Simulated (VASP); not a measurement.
Crystal: WS2.

```
W S
1.0
     3.18000    0.00000    0.00000
    -1.59000    2.75396    0.00000
     0.00000    0.00000   12.50000
W S
2 4
Direct
  0.33333 0.66667 0.25000
  0.66667 0.33333 0.75000
  0.33333 0.66667 0.62500
  0.66667 0.33333 0.12500
  0.33333 0.66667 0.87500
  0.66667 0.33333 0.37500
```

Base run:

| Item | Value |
| --- | --- |
| Program | VASP 6.6.1 |
| Functional | PBE |
| Potentials or basis | VASP PAW PBE potentials, release 64 (W_sv, S) |
| Cutoff | 500 eV |
| k mesh | 8 × 8 × 2 |
| Occupations | fermi-dirac, width 0.1 eV |
| Spin | no spin polarisation |

Its results: band gap on the k mesh 1.20 eV (least direct gap 2.19 eV); pressure 2.2 GPa; largest force 0.132 eV/Å.

Task: The run is repeated on the same cell with these changes: functional from PBE to revPBE. What comes out?

Result: Band gap on the k mesh 1.24 eV (least direct gap 2.19 eV); pressure 4.1 GPa; largest force 0.180 eV/Å.

revPBE binds less tightly than PBE, so the same cell stands under more pressure.

Caveats: spin-orbit coupling is left out, which moves the levels of the heavy elements; this functional lacks dispersion, which binds layers or chains, so the pressure and a relaxed spacing across them are unreliable; the cell stands under pressure (at least some runs); the PAW data sets were made with another functional, which shifts forces and pressure a little (at least some runs).

A k mesh can miss the band edges.

Wall time of the runs with 6 atoms in the input: PBE single point, 48 s; revPBE single point, 52 s. They ran on one MPI rank of Intel Xeon 8481C. Launch command: `mpirun -np 1 vasp_std > vasp.out`. This isn't a like-for-like benchmark. The hosts were shared, so the times are rough.
